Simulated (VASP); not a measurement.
Runs of VASP 6.6.1 on CaF2. The structure is that of space group Fm-3m (No. 225), or close to it. The cells are those of the table. 

```csv
task,cell,gap on the mesh (eV),pressure (GPa)
single point,"a = 3.780 Å, angles 60.0°, 3 atoms",7.47,4.4
relaxation of cell and atoms,"relaxed to 1 GPa from a = 3.833 Å, angles 60.0°, 3 atoms",7.28,1.0
relaxation of cell and atoms,"relaxed to 15 GPa from a = 3.833 Å, angles 60.0°, 3 atoms",(b),15.0
single point,"a = 3.746 Å, angles 60.0°, 3 atoms",(a),7.5
relaxation of cell and atoms,"relaxed to 7 GPa from a = 3.833 Å, angles 60.0°, 3 atoms",7.62,7.0
```

Alike in all rows: level PBEsol; potentials or basis VASP PAW PBE potentials, release 64 (Ca_sv, F); no spin polarisation; k mesh 6 × 6 × 6; cutoff (eV) 600; smearing gaussian 0.01 eV.

Q: Fill in the values left out.

A: (a) 7.64; (b) 7.99.

Caveats: the PAW data sets were made with another functional, which shifts forces and pressure a little; the cell is relaxed towards a set pressure, so the run minimises the enthalpy, not the energy (at least some runs); the cell stands under pressure (at least some runs).

A k mesh can miss the band edges.

Wall-clock times with 3 atoms in the input: PBEsol single point (2 runs), 16 s each; PBEsol cell relaxation (3 runs), 30 to 38 s each. They ran on one MPI rank of Intel Xeon Platinum 8375C (Ice Lake). Launch command: `mpirun -np 1 vasp_std > vasp.out`. The times give a sense of scale, and aren't a controlled comparison. The hosts were shared, so the times are rough.
